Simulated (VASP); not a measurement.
# HfB2 (P6/mmm) in VASP: vibrations by perturbation theory with PBE

Aim: the vibrations by perturbation theory of HfB2 with PBE.

All numbers are computed with VASP 6.6.1; they aren't measurements. Logs are shortened: lines on timing, memory, paths and dates and some standing lists are left out, and cuts for length are marked.

**1. The cell of the first run**

It takes space group P6/mmm (No. 191, hexagonal). Conventional cell: a = 3.140 Å, b = 3.140 Å, c = 3.480 Å, α = 90.00°, β = 90.00°, γ = 120.00°. Within 3.3 Å of Hf (site symmetry 6/mmm) lie 12 B at 2.51 Å and 6 Hf at 3.14 Å. Within 2.4 Å of B (site symmetry -6m2) lie 3 B at 1.81 Å.

**2. Vibrations by perturbation theory, PBE**

INCAR

```
PREC = Accurate
ENCUT = 520
EDIFF = 1E-8
ISMEAR = -1
SIGMA = 0.1
LREAL = False
LASPH = True
NELM = 60
ALGO = Normal
ISIF = 2
LWAVE = False
LCHARG = False
GGA = PE
IBRION = 8
NSW = 1
```

KPOINTS

```
Automatic mesh
0
Gamma
  12 12 10
```

POSCAR

```
HfB2
1.0
    3.1400000000      0.0000000000      0.0000000000
   -1.5700000000      2.7193200000      0.0000000000
    0.0000000000      0.0000000000      3.4800000000
Hf B
1 2
Direct
    0.0000000000      0.0000000000      0.0000000000
    0.3333333333      0.6666666667      0.5000000000
    0.6666666667      0.3333333333      0.5000000000
```

Potentials or basis: VASP PAW PBE potentials, release 64 (Hf_pv, B).

Run with:

```
cat potpaw_PBE.64/Hf_pv/POTCAR potpaw_PBE.64/B/POTCAR > POTCAR
mpirun -np 1 vasp_std > vasp.out
```

OUTCAR:

```text
PREC = Accurate
   ENCUT = 520
   EDIFF = 1E-8
   ISMEAR = -1
   LREAL = False
   LASPH = True
   NELM = 60
   ISIF = 2
   GGA = PE
   IBRION = 8
   NSW = 1

 ion  position               nearest neighbor table
   1  0.000  0.000  0.000-   2 2.51   3 2.51   2 2.51   3 2.51   3 2.51   3 2.51   2 2.51   2 2.51
                             3 2.51   3 2.51   2 2.51   2 2.51
   2  0.333  0.667  0.500-   3 1.81   3 1.81   3 1.81   1 2.51   1 2.51   1 2.51   1 2.51   1 2.51
                             1 2.51
   3  0.667  0.333  0.500-   2 1.81   2 1.81   2 1.81   1 2.51   1 2.51   1 2.51   1 2.51   1 2.51
                             1 2.51

  LATTYP: Found a hexagonal cell.
 ALAT       =     3.1400000000
 C/A-ratio  =     1.1082802548

  Lattice vectors:

 A1 = (   3.1400000000,   0.0000000000,   0.0000000000)
 A2 = (  -1.5700000000,   2.7193200000,   0.0000000000)
 A3 = (   0.0000000000,   0.0000000000,   3.4800000000)

Analysis of symmetry for initial positions (statically):
=====================================================================
 Subroutine PRICEL returns:
 Original cell was already a primitive cell.

 Routine SETGRP: Setting up the symmetry group for a
 hexagonal supercell.

 Subroutine GETGRP returns: Found 24 space group operations
 (whereof 24 operations were pure point group operations)
 out of a pool of 24 trial point group operations.

The static configuration has the point symmetry D_6h.

Analysis of symmetry for dynamics (positions and initial velocities):
=====================================================================
 Subroutine PRICEL returns:
 Original cell was already a primitive cell.

 Routine SETGRP: Setting up the symmetry group for a
 hexagonal supercell.

 Subroutine GETGRP returns: Found 24 space group operations
 (whereof 24 operations were pure point group operations)
 out of a pool of 24 trial point group operations.

The dynamic configuration has the point symmetry D_6h.

 Subroutine INISYM returns: Found 24 space group operations
[... 539 lines left out ...]
      0.00000      0.00000      0.00000         0.000000      0.000000      0.000000
     -0.00000      1.81288      1.74000        -0.000000      0.000000      0.000000
      1.57000      0.90644      1.74000         0.000000     -0.000000      0.000000
 -----------------------------------------------------------------------------------
    total drift:                               -0.000000      0.000000      0.000000

  FREE ENERGIE OF THE ION-ELECTRON SYSTEM (eV)
  ---------------------------------------------------
  free  energy   TOTEN  =       -26.4067537462 eV

  energy  without entropy=      -26.3982812101  energy(sigma->0) =      -26.40251748

[... ionic steps 2 to 3 ...]

--------------------------------------- Ionic step        4  -------------------------------------------

------------------------ aborting loop because EDIFF is reached ----------------------------------------
[... 11 lines left out ...]
[... ionic steps 8 to 8 ...]

--------------------------------------- Ionic step        9  -------------------------------------------

 Free energy of the ion-electron system (eV)
  ---------------------------------------------------
  ---------------------------------------------------
  free energy    TOTEN  =        -0.04563862 eV

  energy without entropy =       -0.04563862

------------------------ aborting loop because EDIFF is reached ----------------------------------------

 INTERNAL STRAIN TENSOR  FOR ION    2  DIRECTION 3   (eV/Angst):
 -----------------------------------------------------------------------------
    -0.00087  0.00000  0.00000
     0.00000 -0.00087  0.00000
     0.00000  0.00000  0.00025

 INTERNAL STRAIN TENSOR FOR ION    3 for displacements in x,y,z  (eV/Angst):
          X           Y           Z          XY          YZ          ZX
  --------------------------------------------------------------------------------
  x    -0.00000     0.00000     0.00000    -1.33345     0.00000     0.00000
  y    -1.33345     1.33345     0.00000     0.00000     0.00000     0.00000
  z     0.00000     0.00000     0.00000    -0.00000     0.00000     0.00000

 SECOND DERIVATIVES (NOT SYMMETRIZED)
 ------------------------------------
               1X          1Y          1Z          2X          2Y          2Z          3X          3Y          3Z
  1X   -13.737630    0.000000    0.000000    6.868815    0.000000    0.000000    6.868815    0.000000    0.000000
  1Y     0.000000  -13.737632    0.000000    0.000000    6.868816    0.000000    0.000000    6.868816    0.000000
  1Z     0.000000    0.000000  -15.551116    0.000000    0.000000    7.775558    0.000000    0.000000    7.775558
  2X     6.868820    0.000000    0.000000  -16.325444    0.000000    0.000000    9.456624   -0.000000    0.000000
  2Y     0.000000    6.868821    0.000000   -0.000000  -16.325447    0.000000    0.000000    9.456625    0.000000
  2Z     0.000000   -0.000000    7.779111   -0.000000   -0.000000   -9.541062    0.000000    0.000000    1.761951
  3X     6.868820    0.000000    0.000000    9.456624   -0.000000    0.000000  -16.325444    0.000000    0.000000
  3Y     0.000000    6.868821    0.000000    0.000000    9.456625    0.000000   -0.000000  -16.325447    0.000000
  3Z     0.000000   -0.000000    7.779111    0.000000    0.000000    1.761951   -0.000000   -0.000000   -9.541062

 Eigenvectors and eigenvalues of the dynamical matrix
 ----------------------------------------------------

   1 f  =   24.142192 THz   151.689867 2PiTHz  805.296847 cm-1    99.844039 meV
             X         Y         Z           dx          dy          dz
      0.000000  0.000000  0.000000     0.000000    0.000000   -0.000000
     -0.000000  1.812880  1.740000     0.000000    0.707107   -0.000000
      1.570000  0.906440  1.740000    -0.000000   -0.707107   -0.000000
[... 43 lines left out ...]
   9 f/i=    0.000996 THz     0.006255 2PiTHz    0.033209 cm-1     0.004117 meV
             X         Y         Z           dx          dy          dz
      0.000000  0.000000  0.000000    -0.000000    0.000000   -0.944455
     -0.000000  1.812880  1.740000    -0.000000    0.000000   -0.232385
      1.570000  0.906440  1.740000    -0.000000    0.000000   -0.232385

--------------------------------------------------------------------------------------------------------

 ELASTIC MODULI CONTR FROM IONIC RELAXATION (kBar)
 Direction    XX          YY          ZZ          XY          YZ          ZX
 --------------------------------------------------------------------------------
 XX          -7.4372      7.4372      0.0000     -0.0000      0.0000      0.0000
 YY           7.4372     -7.4372      0.0000      0.0000      0.0000      0.0000
 ZZ           0.0000      0.0000      0.0000      0.0000      0.0000      0.0000
 XY          -0.0000      0.0000      0.0000     -7.4372      0.0000      0.0000
 YZ           0.0000      0.0000      0.0000      0.0000      0.0000      0.0000
 ZX           0.0000      0.0000      0.0000      0.0000      0.0000      0.0000
 --------------------------------------------------------------------------------
```

OSZICAR:

```text
N       E                     dE             d eps       ncg     rms          rms(c)
DAV:   1     0.298637209915E+02    0.29864E+02   -0.85025E+03  2736   0.127E+03
DAV:   2    -0.269718914040E+02   -0.56836E+02   -0.53380E+02  3448   0.242E+02
DAV:   3    -0.287698340379E+02   -0.17979E+01   -0.17682E+01  3584   0.329E+01
DAV:   4    -0.287835570962E+02   -0.13723E-01   -0.13699E-01  3316   0.323E+00
[... 83 lines left out ...]
RMM:   9    -0.456385098267E-01    0.42219E-07    0.93007E-09  6997   0.254E-04    0.131E-04
RMM:  10    -0.456387745824E-01   -0.26476E-06    0.66636E-09  7275   0.671E-05    0.446E-05
RMM:  11    -0.456386018956E-01    0.17269E-06   -0.44202E-09  6666   0.449E-05    0.656E-06
RMM:  12    -0.456386223134E-01   -0.20418E-07    0.15431E-10  6993   0.183E-05    0.193E-06
RMM:  13    -0.456386153123E-01    0.70011E-08    0.18332E-11  5983   0.129E-05    0.502E-07
 Linear response finished
```

stdout:

```text
POSCAR found type information on POSCAR HfB
 POSCAR found :  2 types and       3 ions
 scaLAPACK will be used
 LDA part: xc-table for (Slater+PW92), standard interpolation
 POSCAR, INCAR and KPOINTS ok, starting setup
 FFT: planning ... GRIDC
 FFT: planning ... GRID_SOFT
 FFT: planning ... GRID
 WAVECAR not read
 entering main loop
 Linear response reoptimize wavefunctions to high precision
 Linear response DOF=           4
 Linear response progress:
 first order change of Fermi-energy   0.74291E-04
 force on displaced ion       1 direction 1 : -13.738   0.000   0.000
 Linear response progress:
 first order change of Fermi-energy   0.23107E-03
 force on displaced ion       1 direction 3 :  -0.000   0.000 -15.551
 Linear response progress:
 first order change of Fermi-energy   0.18073E-04
 force on displaced ion       2 direction 1 : -16.325  -0.003   0.000
 Linear response progress:
 first order change of Fermi-energy  -0.73073E-04
 force on displaced ion       2 direction 3 :   0.000  -0.000  -9.541
 Linear response finished
```

It took 23 min on 1 thread of AMD EPYC, shared host; peak memory 0.42 GiB.

What came out:

```yaml
Highest_phonon_frequency_at_Γ: 805 cm⁻¹
```

Phonon frequencies in cm⁻¹ (negative: imaginary):
```
              q point                    frequencies
(0.000, 0.000, 0.000)  0 0 0 440 440 468 533 805 805
```

Caveat: spin-orbit coupling is left out, which moves the levels of the heavy elements.
